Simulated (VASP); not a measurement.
# Tl3ICl2 in VASP: further runs, part 2 of 2

VASP 6.6.1. Earlier steps stand in the parts before.

**3. Single point, PBE**

This run uses another cell than the first one, of 38.01 Å³/atom.

Input file INCAR:

```
ALGO     = Normal         # electronic algorithm
EDIFF    = 1E-6           # SCF threshold, eV
ENCUT    = 520            # plane-wave cutoff, eV
GGA      = PE             # functional
ISIF     = 2              # what is computed and relaxed
ISMEAR   = 0              # smearing method
LASPH    = True           # aspherical terms in the spheres
LCHARG   = False          # write CHGCAR
LREAL    = False          # projectors in reciprocal space
LWAVE    = False          # write WAVECAR
NBANDS   = 72             # bands
NELM     = 80             # most SCF steps
PREC     = Accurate       # precision mode
SIGMA    = 0.1            # smearing width, eV
```

Input file KPOINTS:

```
k-points
0
Gamma
  4 2 1
```

Input file POSCAR:

```
Tl3ICl2
1.0
    2.3757976727     -4.1150022776      0.0000000000
   -7.1273930180     -4.1150022776      0.0000000000
    0.0000000000      0.0000000000    -11.6627917978
Tl I Cl
6 2 4
Direct
    0.5000000000      0.8333333333      0.6902972484
    1.0000000000      0.3333333333      0.6902972484
    1.0000000000      0.6666666667      0.3097027516
    0.5000000000      0.1666666667      0.3097027516
    0.0000000000      0.0000000000      0.0000000000
    0.5000000000      0.5000000000      0.0000000000
    0.0000000000      0.0000000000      0.5000000000
    0.5000000000      0.5000000000      0.5000000000
    0.5000000000      0.8333333333      0.1555523777
    1.0000000000      0.3333333333      0.1555523777
    1.0000000000      0.6666666667      0.8444476223
    0.5000000000      0.1666666667      0.8444476223
```

Potentials or basis: VASP PAW PBE potentials, release 64 (Tl_d, I, Cl).

Started as:

```sh
cat potpaw_PBE.64/Tl_d/POTCAR potpaw_PBE.64/I/POTCAR potpaw_PBE.64/Cl/POTCAR > POTCAR
mpirun -np 1 vasp_std > vasp.out
```

OUTCAR:

```text
EDIFF = 1E-6
   ENCUT = 520
   GGA = PE
   ISIF = 2
   ISMEAR = 0
   LASPH = True
   LREAL = False
   NELM = 80
   PREC = Accurate

 ion  position               nearest neighbor table
   1  0.500  0.833  0.690-  11 3.28  11 3.28  12 3.28   8 3.53   7 3.53   7 3.53
   2  0.000  0.333  0.690-  12 3.28  12 3.28  11 3.28   7 3.53   8 3.53   8 3.53
   3  0.000  0.667  0.310-   9 3.28   9 3.28  10 3.28   7 3.53   8 3.53   8 3.53
   4  0.500  0.167  0.310-  10 3.28  10 3.28   9 3.28   8 3.53   7 3.53   7 3.53
   5  0.000  0.000  0.000-  10 3.29  11 3.29   9 3.29  12 3.29   9 3.29  12 3.29
   6  0.500  0.500  0.000-   9 3.29  12 3.29  10 3.29  11 3.29  10 3.29  11 3.29
   7  0.000  0.000  0.500-   2 3.53   3 3.53   1 3.53   4 3.53   1 3.53   4 3.53
   8  0.500  0.500  0.500-   1 3.53   4 3.53   2 3.53   3 3.53   2 3.53   3 3.53
   9  0.500  0.833  0.156-   3 3.28   3 3.28   4 3.28   6 3.29   5 3.29   5 3.29
  10  0.000  0.333  0.156-   4 3.28   4 3.28   3 3.28   5 3.29   6 3.29   6 3.29
  11  0.000  0.667  0.844-   1 3.28   1 3.28   2 3.28   5 3.29   6 3.29   6 3.29
  12  0.500  0.167  0.844-   2 3.28   2 3.28   1 3.28   6 3.29   5 3.29   5 3.29
[... 653 lines left out ...]
     72       6.4407      0.00000

------------------------ aborting loop because EDIFF is reached ----------------------------------------

  FORCE on cell =-STRESS in cart. coord.  units (eV):
  Direction    XX          YY          ZZ          XY          YZ          ZX
  --------------------------------------------------------------------------------------
  -------------------------------------------------------------------------------------
  Total       -0.3772901     -0.2104134     -0.2543219     -0.1445194     -0.1102221     -0.1909103
  in kB       -1.3253906     -0.7391658     -0.8934130     -0.5076856     -0.3872016     -0.6706529
  external PRESSURE =      -0.9859898 kB  Pullay stress =       0.0000000 kB

 VOLUME and BASIS-vectors are now :
 -----------------------------------------------------------------------------
  energy-cutoff  :      520.00
  volume of cell :      456.08
      direct lattice vectors                 reciprocal lattice vectors
     2.375797673 -4.115002278  0.000000000     0.105227816 -0.182259923  0.000000000
    -7.127393018 -4.115002278  0.000000000    -0.105227816 -0.060753308  0.000000000
     0.000000000  0.000000000-11.662791798     0.000000000  0.000000000 -0.085742764

 POSITION                                       TOTAL-FORCE (eV/Angst)
 -----------------------------------------------------------------------------------
     -4.75160     -5.48667     -8.05079        -0.000243     -0.000140      0.001682
     -2.37580     -1.37167     -8.05079        -0.000243     -0.000140      0.001682
     -4.75160     -2.74333     -3.61200         0.000243      0.000140     -0.001682
     -0.00000     -2.74333     -3.61200         0.000243      0.000140     -0.001682
      0.00000      0.00000      0.00000        -0.000000     -0.000000      0.000000
     -2.37580     -4.11500      0.00000        -0.000000     -0.000000      0.000000
      0.00000      0.00000     -5.83140        -0.000000     -0.000000      0.000000
     -2.37580     -4.11500     -5.83140        -0.000000     -0.000000      0.000000
     -4.75160     -5.48667     -1.81417        -0.000021     -0.000012     -0.001372
     -2.37580     -1.37167     -1.81417        -0.000021     -0.000012     -0.001372
     -4.75160     -2.74333     -9.84862         0.000021      0.000012      0.001372
     -0.00000     -2.74333     -9.84862         0.000021      0.000012      0.001372
 -----------------------------------------------------------------------------------
    total drift:                               -0.000000     -0.000000     -0.000000

  FREE ENERGIE OF THE ION-ELECTRON SYSTEM (eV)
  ---------------------------------------------------
  free  energy   TOTEN  =       -34.6099949651 eV

  energy  without entropy=      -34.6099949651  energy(sigma->0) =      -34.60999497
```

OSZICAR:

```text
N       E                     dE             d eps       ncg     rms          rms(c)
DAV:   1     0.756556394123E+03    0.75656E+03   -0.56676E+04   864   0.145E+03
DAV:   2     0.256843967937E+02   -0.73087E+03   -0.70732E+03  1040   0.303E+02
DAV:   3    -0.351287218431E+02   -0.60813E+02   -0.60412E+02   952   0.704E+01
DAV:   4    -0.365825346868E+02   -0.14538E+01   -0.14480E+01  1040   0.114E+01
DAV:   5    -0.366072469623E+02   -0.24712E-01   -0.24709E-01   960   0.151E+00    0.709E+00
DAV:   6    -0.346445979358E+02    0.19626E+01   -0.35917E+00  1048   0.527E+00    0.476E+00
DAV:   7    -0.345805365750E+02    0.64061E-01   -0.15799E+00   896   0.269E+00    0.284E+00
DAV:   8    -0.346213062426E+02   -0.40770E-01   -0.24505E-01   976   0.164E+00    0.551E-01
DAV:   9    -0.346053026130E+02    0.16004E-01   -0.86020E-02  1016   0.860E-01    0.258E-01
DAV:  10    -0.346080549980E+02   -0.27524E-02   -0.11257E-02   936   0.260E-01    0.147E-01
DAV:  11    -0.346098721257E+02   -0.18171E-02   -0.23550E-03   928   0.150E-01    0.747E-02
DAV:  12    -0.346100133835E+02   -0.14126E-03   -0.14941E-03  1016   0.922E-02    0.497E-02
DAV:  13    -0.346099727487E+02    0.40635E-04   -0.20675E-04   928   0.435E-02    0.339E-02
DAV:  14    -0.346099922011E+02   -0.19452E-04   -0.94846E-05  1024   0.276E-02    0.509E-03
DAV:  15    -0.346099940723E+02   -0.18712E-05   -0.10485E-05   784   0.910E-03    0.722E-03
DAV:  16    -0.346099949651E+02   -0.89275E-06   -0.86048E-07   616   0.319E-03
   1 F= -.34609995E+02 E0= -.34609995E+02  d E =-.684819E-12
```

stdout:

```text
POSCAR found type information on POSCAR TlI Cl
 POSCAR found :  3 types and      12 ions
 scaLAPACK will be used
 LDA part: xc-table for (Slater+PW92), standard interpolation
 POSCAR, INCAR and KPOINTS ok, starting setup
 FFT: planning ... GRIDC
 FFT: planning ... GRID_SOFT
 FFT: planning ... GRID
 WAVECAR not read
 entering main loop
```

Run time: 2.4 min. Hardware: 1 thread of Intel Xeon 6975P-C (Granite Rapids), shared host; peak memory 0.56 GiB.

What came out:

| Property | Result |
| --- | --- |
| Free energy | -34.6100 eV |
| Pressure | -0.1 GPa |
| Band gap on the k mesh | 3.20 eV |

Caveat: the k points lie up to 0.54 Å⁻¹ apart; spin-orbit coupling is left out, which moves the levels of the heavy elements; an odd mesh through Γ misses points on the zone boundary, where band edges can lie.
